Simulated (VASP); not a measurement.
# CoSi2 (R3m) in VASP: single point with PBEsol

Aim: the single point of CoSi2 with PBEsol.

All numbers are computed with VASP 6.6.1; they aren't measurements. Logs are shortened: lines on timing, memory, paths and dates and some standing lists are left out, and cuts for length are marked.

### Step 1. The cell of the first run

It takes space group R3m (No. 160, trigonal). Conventional cell: a = 7.513 Å, b = 7.513 Å, c = 9.202 Å, α = 90.00°, β = 90.00°, γ = 120.00°. Within 2.7 Å of Co (site symmetry 3m) lie 8 Si at 2.08 to 2.30 Å. Within 3.0 Å of Co (site symmetry m) lie 8 Si at 2.30 to 2.38 Å. Si (site symmetry 3m) has 4 Co at 2.08 to 2.38 Å and 6 Si at 2.53 to 2.79 Å within 2.8 Å. Si (site symmetry m) has 4 Co at 2.30 Å and 6 Si at 2.66 Å within 3.0 Å. Si (site symmetry 3m) has 4 Co at 2.30 Å and 6 Si at 2.66 Å within 3.0 Å. Within 3.0 Å of Si (site symmetry m) lie 4 Co at 2.30 Å and 6 Si at 2.53 to 2.79 Å.

### Step 2. Single point, PBEsol (atom 5 (Si) moved +0.225 Å towards its neighbour atom 1 (Co) at 2.300 Å)

The input, INCAR:

```
ALGO = Normal ; EDIFF = 1E-7
ENCUT = 520 ; GGA = PS
ISIF = 2 ; ISMEAR = 0
LASPH = T ; LCHARG = F
LREAL = F ; LWAVE = F
NBANDS = 46 ; NELM = 60
PREC = Accurate ; SIGMA = 0.15
```

The input, KPOINTS:

```
k-points
0
Gamma
  10 10 10
```

The input, POSCAR:

```
CoSi2
1.0
    5.3125079440      0.0000000000      0.0000000000
    0.0000000000     -5.3125079440      0.0000000000
    0.0000000000      0.0000000000     -5.3125079440
Co Si
4 8
Direct
    0.0000000000      0.0000000000      0.0000000000
    0.5000000000      0.5000000000      0.0000000000
    0.5000000000      0.0000000000      0.5000000000
    0.0000000000      0.5000000000      0.5000000000
    0.2255475546      0.2255475546      0.2255475546
    0.7500000000      0.7500000000      0.2500000000
    0.7500000000      0.2500000000      0.7500000000
    0.2500000000      0.7500000000      0.7500000000
    0.7500000000      0.7500000000      0.7500000000
    0.2500000000      0.2500000000      0.7500000000
    0.2500000000      0.7500000000      0.2500000000
    0.7500000000      0.2500000000      0.2500000000
```

Potentials or basis: VASP PAW PBE potentials, release 64 (Co, Si).

On the command line:

```sh
$ cat potpaw_PBE.64/Co/POTCAR potpaw_PBE.64/Si/POTCAR > POTCAR
$ mpirun -np 1 vasp_std > vasp.out
```

OUTCAR:

```text
EDIFF = 1E-7
   ENCUT = 520
   GGA = PS
   ISIF = 2
   ISMEAR = 0
   LASPH = T
   LREAL = F
   NELM = 60
   PREC = Accurate

 ion  position               nearest neighbor table
   1  0.000  0.000  0.000-   5 2.08   6 2.30   7 2.30   8 2.30   9 2.30  10 2.30  11 2.30  12 2.30

   2  0.500  0.500  0.000-   6 2.30   7 2.30   8 2.30   9 2.30  10 2.30  11 2.30  12 2.30   5 2.38

   3  0.500  0.000  0.500-   6 2.30   7 2.30   8 2.30   9 2.30  10 2.30  11 2.30  12 2.30   5 2.38
[... 5 lines left out ...]
   6  0.750  0.750  0.250-   1 2.30   2 2.30   3 2.30   4 2.30   9 2.66  11 2.66  12 2.66   9 2.66
                            12 2.66  11 2.66
   7  0.750  0.250  0.750-   1 2.30   2 2.30   3 2.30   4 2.30   9 2.66  10 2.66  12 2.66  12 2.66
                             9 2.66  10 2.66
   8  0.250  0.750  0.750-   1 2.30   2 2.30   3 2.30   4 2.30   9 2.66  10 2.66  11 2.66  11 2.66
                            10 2.66   9 2.66
   9  0.750  0.750  0.750-   1 2.30   2 2.30   3 2.30   4 2.30   6 2.66   7 2.66   8 2.66   6 2.66
                             7 2.66   8 2.66
  10  0.250  0.250  0.750-   1 2.30   2 2.30   3 2.30   4 2.30   5 2.53   7 2.66   8 2.66   8 2.66
                             7 2.66   5 2.79
  11  0.250  0.750  0.250-   1 2.30   2 2.30   3 2.30   4 2.30   5 2.53   6 2.66   8 2.66   8 2.66
                             6 2.66   5 2.79
  12  0.750  0.250  0.250-   1 2.30   2 2.30   3 2.30   4 2.30   5 2.53   6 2.66   7 2.66   7 2.66
                             6 2.66   5 2.79

  LATTYP: Found a simple cubic cell.
 ALAT       =     5.3125079440

  Lattice vectors:

 A1 = (   5.3125079440,   0.0000000000,   0.0000000000)
 A2 = (   0.0000000000,  -5.3125079440,   0.0000000000)
 A3 = (   0.0000000000,   0.0000000000,  -5.3125079440)

Analysis of symmetry for initial positions (statically):
=====================================================================
 Subroutine PRICEL returns:
 Original cell was already a primitive cell.

 Routine SETGRP: Setting up the symmetry group for a
 simple cubic supercell.

 Subroutine GETGRP returns: Found  6 space group operations
 (whereof  6 operations were pure point group operations)
 out of a pool of 48 trial point group operations.

The static configuration has the point symmetry C_3v.

Analysis of symmetry for dynamics (positions and initial velocities):
=====================================================================
 Subroutine PRICEL returns:
 Original cell was already a primitive cell.

 Routine SETGRP: Setting up the symmetry group for a
 simple cubic supercell.

 Subroutine GETGRP returns: Found  6 space group operations
 (whereof  6 operations were pure point group operations)
 out of a pool of 48 trial point group operations.

The dynamic configuration has the point symmetry C_3v.

 Subroutine INISYM returns: Found  6 space group operations
 (whereof  6 operations are pure point group operations),
 and found     1 'primitive' translations

----------------------------------------------------------------------------------------

                                     Primitive cell

  volume of cell :     149.9335

  direct lattice vectors                    reciprocal lattice vectors
     5.312507944  0.000000000  0.000000000     0.188235013  0.000000000  0.000000000
     0.000000000 -5.312507944  0.000000000     0.000000000 -0.188235013  0.000000000
     0.000000000  0.000000000 -5.312507944     0.000000000  0.000000000 -0.188235013

  length of vectors
     5.312507944  5.312507944  5.312507944     0.188235013  0.188235013  0.188235013

  position of ions in fractional coordinates (direct lattice)
     0.000000000  0.000000000  0.000000000
     0.500000000  0.500000000  0.000000000
     0.500000000  0.000000000  0.500000000
     0.000000000  0.500000000  0.500000000
     0.225547555  0.225547555  0.225547555
     0.750000000  0.750000000  0.250000000
     0.750000000  0.250000000  0.750000000
     0.250000000  0.750000000  0.750000000
     0.750000000  0.750000000  0.750000000
     0.250000000  0.250000000  0.750000000
     0.250000000  0.750000000  0.250000000
     0.750000000  0.250000000  0.250000000

  ion indices of the primitive-cell ions
   primitive index   ion index
                 1           1
                 2           2
                 3           3
                 4           4
                 5           5
                 6           6
                 7           7
                 8           8
                 9           9
                10          10
                11          11
                12          12

----------------------------------------------------------------------------------------

 KPOINTS: k-points

Automatic generation of k-mesh.
 Grid dimensions read from file:
 generate k-points for:   10   10   10

 Generating k-lattice:

  Cartesian coordinates                     Fractional coordinates (reciprocal lattice)
     0.018823501  0.000000000  0.000000000     0.100000000  0.000000000  0.000000000
     0.000000000 -0.018823501  0.000000000     0.000000000  0.100000000  0.000000000
     0.000000000  0.000000000 -0.018823501     0.000000000  0.000000000  0.100000000

  Length of vectors
     0.018823501  0.018823501  0.018823501

  Shift w.r.t. Gamma in fractional coordinates (k-lattice)
     0.000000000  0.000000000  0.000000000

 Subroutine IBZKPT returns following result:
 ===========================================

 Found    116 irreducible k-points:

 Following reciprocal coordinates:
            Coordinates               Weight
  0.000000  0.000000  0.000000      1.000000
  0.100000  0.000000  0.000000      6.000000
  0.200000  0.000000  0.000000      6.000000
  0.300000  0.000000  0.000000      6.000000
  0.400000  0.000000  0.000000      6.000000
  0.500000  0.000000  0.000000      3.000000
[... 16 lines left out ...]
  0.300000  0.300000  0.000000      6.000000
 -0.300000  0.300000  0.000000      6.000000
 [... further k-points ...]
   k-points           NKPTS =    116   k-points in BZ     NKDIM =    116   number of bands    NBANDS=     46
   number of dos      NEDOS =    301   number of ions     NIONS =     12
   total plane-waves  NPLWV =  64000
   dimension x,y,z NGX =    40 NGY =   40 NGZ =   40
   dimension x,y,z NGXF=    80 NGYF=   80 NGZF=   80
   ions per type =               4   8
   NGX,Y,Z   is equivalent  to a cutoff of  12.52, 12.52, 12.52 a.u.
   NGXF,Y,Z  is equivalent  to a cutoff of  25.03, 25.03, 25.03 a.u.
 SYSTEM =  unknown system
   PREC   = accura    normal or accurate (medium, high low for compatibility)
   ISTART =      0    job   : 0-new  1-cont  2-samecut
   ICHARG =      2    charge: 1-file 2-atom 10-const
   ISPIN  =      1    spin polarized calculation?
   LNONCOLLINEAR =      F non collinear calculations
   LSORBIT =      F    spin-orbit coupling
   LASPH  =      T    aspherical Exc in radial PAW
   ENCUT  =  520.0 eV  38.22 Ry    6.18 a.u.   9.88  9.88  9.88*2*pi/ulx,y,z
   NELM   =     60;   NELMIN=  2; NELMDL= -5     # of ELM steps
   EDIFF  = 0.1E-06   stopping-criterion for ELM
   LREAL  =      F    real-space projection
   EDIFFG = 0.1E-05   stopping-criterion for IOM
   NSW    =      0    number of steps for IOM
   IBRION =     -1    ionic relax: 0-MD 1-quasi-New 2-CG
   NFREE  =      0    steps in history (QN), initial steepest desc. (CG)
   ISIF   =      2    stress and relaxation
   ISYM   =      2    0-nonsym 1-usesym 2-fastsym
   POTIM  = 0.5000    time-step for ionic-motion
   TEBEG  =    0.0;   TEEND  =   0.0 temperature during run
   PSTRESS=    0.0 pullay stress
   NELECT =      68.0000    total number of electrons
   NUPDOWN=      -1.0000    fix difference up-down
   EMIN   =  10.00;   EMAX   =-10.00  energy-range for DOS
   EFERMI =   0.00;   METHOD = LEGACY
   ISMEAR =     0;   SIGMA  =   0.15  broadening in eV -4-tet -1-fermi 0-gaus
   EFERMI_NEDOS =   21; number of points for ismear=-14 and -15
   IALGO  =     38    algorithm
   IMIX   =      4    mixing-type and parameters
     AMIX     =   0.40;   BMIX     =  1.00
     AMIX_MAG =   1.60;   BMIX_MAG =  1.00
  volume/ion in A,a.u.               =      12.49        84.32
  Fermi-wavevector in a.u.,A,eV,Ry     =   1.257800  2.376897 21.525240  1.582060
  Thomas-Fermi vector in A             =   2.391441
   LORBIT       =      0    0 simple, 1 ext, 2 COOP (PROOUT), +10 PAW based schemes
   GGA     = PS    functional components
   LHFCALC =     F    Hartree Fock is set to
   AEXX    =    0.0000 exact exchange contribution
   IVDW    =     0    specifies the selected vdW correction
   LEPSILON=     F    determine dielectric tensor
   LRPA    =     F    only Hartree local field effects (RPA)
 non-spin polarized calculation
 Gauss-broadening in eV      SIGMA  =   0.15
  energy-cutoff  :      520.00
  volume of cell :      149.93
 maximum number of plane-waves:      4076
   NGX = 19   NGY = 19   NGZ = 19

 number of electron      67.9999971 magnetization

 Free energy of the ion-electron system (eV)
  ---------------------------------------------------
  ext. energy  EPLUGINS =         0.00000000
  ---------------------------------------------------
  free energy    TOTEN  =       -83.62567175 eV

  energy without entropy =      -83.58066739  energy(sigma->0) =      -83.60316957

 E-fermi :  10.3373     XC(G=0): -11.9649

 val. band max:       10.3313373638   @ k =  -0.4000   0.4000   0.0000
 cond. band min:      10.3447140576   @ k =   0.4000   0.3000   0.2000
 fundamental gap:      0.0133766938
 Fermi energy:        10.3373476450

 k-point     1 :       0.0000    0.0000    0.0000
  band No.  band energies     occupation
      1      -2.9989      2.00000
      2       1.1618      2.00000
      3       1.1876      2.00000
      4       1.1876      2.00000
      5       2.9520      2.00000
      6       2.9520      2.00000
[... 1165 lines left out ...]
     45      15.4751      0.00000
     46      15.5060      0.00000

 [... further k-points ...]

------------------------ aborting loop because EDIFF is reached ----------------------------------------

  FORCE on cell =-STRESS in cart. coord.  units (eV):
  Direction    XX          YY          ZZ          XY          YZ          ZX
  --------------------------------------------------------------------------------------
  -------------------------------------------------------------------------------------
  Total        1.0513278      1.0513278      1.0513278     -1.6653380      1.6653380     -1.6653380
  in kB       11.2344020     11.2344020     11.2344020    -17.7956643     17.7956643    -17.7956643
  external PRESSURE =      11.2344020 kB  Pullay stress =       0.0000000 kB

 VOLUME and BASIS-vectors are now :
 -----------------------------------------------------------------------------
  energy-cutoff  :      520.00
  volume of cell :      149.93
      direct lattice vectors                 reciprocal lattice vectors
     5.312507944  0.000000000  0.000000000     0.188235013  0.000000000  0.000000000
     0.000000000 -5.312507944  0.000000000     0.000000000 -0.188235013  0.000000000
     0.000000000  0.000000000 -5.312507944     0.000000000  0.000000000 -0.188235013

 POSITION                                       TOTAL-FORCE (eV/Angst)
 -----------------------------------------------------------------------------------
      0.00000      0.00000      0.00000        -1.050836      1.050836      1.050836
      2.65625     -2.65625      0.00000        -0.199797      0.199797     -0.133149
      2.65625      0.00000     -2.65625        -0.199797     -0.133149      0.199797
      0.00000     -2.65625     -2.65625         0.133149      0.199797      0.199797
      1.19822     -1.19822     -1.19822         1.853339     -1.853339     -1.853339
      3.98438     -3.98438     -1.32813        -0.071780      0.071780      0.020703
      3.98438     -1.32813     -3.98438        -0.071780      0.020703      0.071780
      1.32813     -3.98438     -3.98438        -0.020703      0.071780      0.071780
      3.98438     -3.98438     -3.98438        -0.061592      0.061592      0.061592
      1.32813     -1.32813     -3.98438         0.040689     -0.040689      0.391581
      1.32813     -3.98438     -1.32813         0.040689      0.391581     -0.040689
      3.98438     -1.32813     -1.32813        -0.391581     -0.040689     -0.040689
 -----------------------------------------------------------------------------------
    total drift:                               -0.000053      0.000053      0.000053

  FREE ENERGIE OF THE ION-ELECTRON SYSTEM (eV)
  ---------------------------------------------------
  free  energy   TOTEN  =       -83.6256717460 eV

  energy  without entropy=      -83.5806673937  energy(sigma->0) =      -83.60316957
```

It took 14 min on 1 thread of Intel Xeon Platinum 8488C (Sapphire Rapids), shared host; peak memory 0.66 GiB.

Results:

```
Free energy            : -83.6257 eV
Pressure               : 1.1 GPa
Largest force          : 3.210 eV/Å
Band gap on the k mesh : zero (bands 34 and 35 overlap by 1.43 eV)
```

Forces on the atoms (eV/Å):
```
Co  -1.051  1.051  1.051
Co  -0.200  0.200 -0.133
Co  -0.200 -0.133  0.200
Co   0.133  0.200  0.200
Si   1.853 -1.853 -1.853
Si  -0.072  0.072  0.021
Si  -0.072  0.021  0.072
Si  -0.021  0.072  0.072
Si  -0.062  0.062  0.062
Si   0.041 -0.041  0.392
Si   0.041  0.392 -0.041
Si  -0.392 -0.041 -0.041
```

Caveat: the cell differs from its parent crystal (atom 5 (Si) moved +0.225 Å towards its neighbour atom 1 (Co) at 2.300 Å); the PAW data sets were made with another functional, which shifts forces and pressure a little; the run has no spin polarisation. Spin polarisation is off, so any magnetic state and its effect on volume and gap are missing.
